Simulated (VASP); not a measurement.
Input of a VASP 6.6.1 run:

File INCAR:

```
ALGO = Normal
EDIFF = 1E-7
EDIFFG = -0.005
ENCUT = 500
GGA = PE
GGA_COMPAT = F
IBRION = 2
ISIF = 3
ISMEAR = -1
LASPH = T
LCHARG = F
LREAL = F
LWAVE = F
NELM = 120
NELMIN = 4
NSW = 60
PREC = Accurate
SIGMA = 0.05
```

Contents of KPOINTS:

```
k-points
0
Gamma
  11 11 10
```

File POSCAR:

```
Sr
1.0
    4.1274747622      0.0000000000      0.0000000000
   -2.0637373811      3.5744979975      0.0000000000
    0.0000000000      0.0000000000      3.8798262764
Sr
1
Direct
    0.0000000000      0.0000000000      0.0000000000
```

Potentials or basis: VASP PAW PBE potentials, release 64 (Sr_sv).

Launch:

```bash
$ cat potpaw_PBE.64/Sr_sv/POTCAR > POTCAR
$ mpirun -np 1 vasp_std > vasp.out
```

Task: Predict the band gap on the k mesh.

Result: Zero (bands 5 and 6 overlap by 0.50 eV).

Task: Estimate the relaxed volume.

Result: 55.12 Å³/atom.

Final structure:
```
Sr
1.0
     4.08259    0.00000    0.00000
    -2.04130    3.53563    0.00000
     0.00000    0.00000    3.81862
Sr
1
Cartesian
  0.0000 0.0000 3.8186
```

The PBE cell relaxation behind this took 46 s on one MPI rank of Intel Xeon 8481C. The host was shared with other jobs, which can slow a run.
